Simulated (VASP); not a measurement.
Runs of VASP 6.6.1 on RuBrCl. The structure is that of space group P3m1 (No. 156), or close to it. The cells are those of the table. 

```tsv
level	potentials or basis	cell	smearing	gap on the mesh (eV)	largest force (eV/Å)
PBE	VASP PAW PBE potentials, release 64 (Ru_pv, Cl, Br)	a = 3.524, b = 3.524, c = 30.414 Å, angles 90.0, 90.0, 120.0°, 3 atoms	fermi-dirac 0.02 eV	0.40	0.14
PBE	VASP PAW PBE potentials, release 64 (Ru_pv, Cl, Br)	a = 3.544, b = 3.544, c = 30.414 Å, angles 90.0, 90.0, 120.0°, 3 atoms	fermi-dirac 0.02 eV	0.40	0.02
LDA	VASP PAW LDA potentials, release 64 (Ru_pv, Cl, Br)	a = 3.448, b = 3.448, c = 30.414 Å, angles 90.0, 90.0, 120.0°, 3 atoms	fermi-dirac 0.02 eV	0.39	(a)
LDA	VASP PAW LDA potentials, release 64 (Ru_pv, Cl, Br)	a = 3.524, b = 3.524, c = 30.414 Å, angles 90.0, 90.0, 120.0°, 3 atoms	gaussian 0.01 eV	(b)	0.82
PBEsol	VASP PAW PBE potentials, release 64 (Ru_pv, Cl, Br)	a = 3.481, b = 3.481, c = 30.414 Å, angles 90.0, 90.0, 120.0°, 3 atoms	fermi-dirac 0.02 eV	0.40	0.03
```

Alike in all rows: task single point; no spin polarisation; k mesh 12 × 12 × 1; cutoff (eV) 520.

Estimate the missing entries.

(a) 0.06; (b) 0.33.

Caveats: the PAW data sets were made with another functional, which shifts forces and pressure a little (some runs).

A k mesh can miss the band edges, and the runs leave out spin-orbit coupling on Br, Ru.

Wall time of the runs with 3 atoms in the input: LDA single point (2 runs), 2.1 min each; PBE single point (2 runs), 2.3 to 2.4 min each; PBEsol single point, 2.5 min. They ran on one MPI rank of Intel Xeon 6975P-C (Granite Rapids). Launch command: `mpirun -np 1 vasp_std > vasp.out`. The times give a sense of scale, and aren't a controlled comparison. The hosts were shared with other jobs, which can slow a run.
